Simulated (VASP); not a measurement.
Write the native input for VASP 6.6.1 that does the following.

```
Task                   : single point
Functional             : r2SCAN
Potentials or basis    : VASP PAW PBE potentials, release 64 (Ir, W_sv)
Cutoff                 : 550 eV
k mesh                 : 12 × 12 × 6
Occupations            : gaussian, width 0.1 eV
Spin                   : no spin polarisation
Dipole correction      : no
Further INCAR settings : ALGO = Normal; EDIFF = 1e-06; NBANDS = 33
```

The system is Ir4W.

```
Ir W
1.0
     4.31144    0.00000    0.00000
    -2.15572    3.73382    0.00000
     0.00000    0.00000    5.33252
Ir W
4 1
Cartesian
  0.0000 2.4892 3.9352
  0.0000 2.4892 1.3973
  2.1557 1.2446 1.3973
  2.1557 1.2446 3.9352
  0.0000 0.0000 0.0000
```

One way to write it, as run:

POSCAR

```
Ir4W
1.0
    4.3114447321      0.0000000000      0.0000000000
   -2.1557223661      3.7338206650      0.0000000000
    0.0000000000      0.0000000000      5.3325230125
Ir W
4 1
Direct
    0.3333333333      0.6666666667      0.7379662009
    0.3333333333      0.6666666667      0.2620337991
    0.6666666667      0.3333333333      0.2620337991
    0.6666666667      0.3333333333      0.7379662009
    0.0000000000      0.0000000000      0.0000000000
```

INCAR.step1

```
SYSTEM = Ir4W
ALGO = Normal
EDIFF = 1E-5
ENCUT = 550
GGA = PE
GGA_COMPAT = .FALSE.
ISMEAR = 0
LASPH = .TRUE.
LCHARG = .FALSE.
LREAL = .FALSE.
LWAVE = .TRUE.
NBANDS = 33
NELM = 120
PREC = Accurate
SIGMA = 0.1
```

INCAR.step2

```
SYSTEM = Ir4W
ALGO = Normal
EDIFF = 1E-6
ENCUT = 550
GGA_COMPAT = .FALSE.
ISIF = 2
ISMEAR = 0
ISTART = 1
LASPH = .TRUE.
LCHARG = .FALSE.
LMIXTAU = .TRUE.
LREAL = .FALSE.
LWAVE = .FALSE.
METAGGA = R2SCAN
NBANDS = 33
NELM = 120
PREC = Accurate
SIGMA = 0.1
```

KPOINTS

```
k-points
0
G
  12 12 6
  0 0 0
```

Potentials or basis: VASP PAW PBE potentials, release 64 (Ir, W_sv).

The run is started by

```sh
$ cat potpaw_PBE.64/Ir/POTCAR potpaw_PBE.64/W_sv/POTCAR > POTCAR
$ cp INCAR.step1 INCAR
$ mpirun -np 1 vasp_std > vasp.out
$ cp INCAR.step2 INCAR
$ mpirun -np 1 vasp_std > vasp.out
```

It gave:

```json
{
 "Pressure": "-4.1 GPa",
 "Largest force": "0.021 eV/Å",
 "Band gap on the k mesh": "zero (bands 25 and 26 overlap by 1.21 eV)"
}
```

Caveat: the cell stands under tension; the PAW data sets were made with another functional, which shifts forces and pressure a little; spin-orbit coupling is left out, which moves the levels of the heavy elements.

It took 25 min on 1 thread of Oxide Virtual Turin-like Processor, with other jobs on the host, peak memory 0.33 GiB.
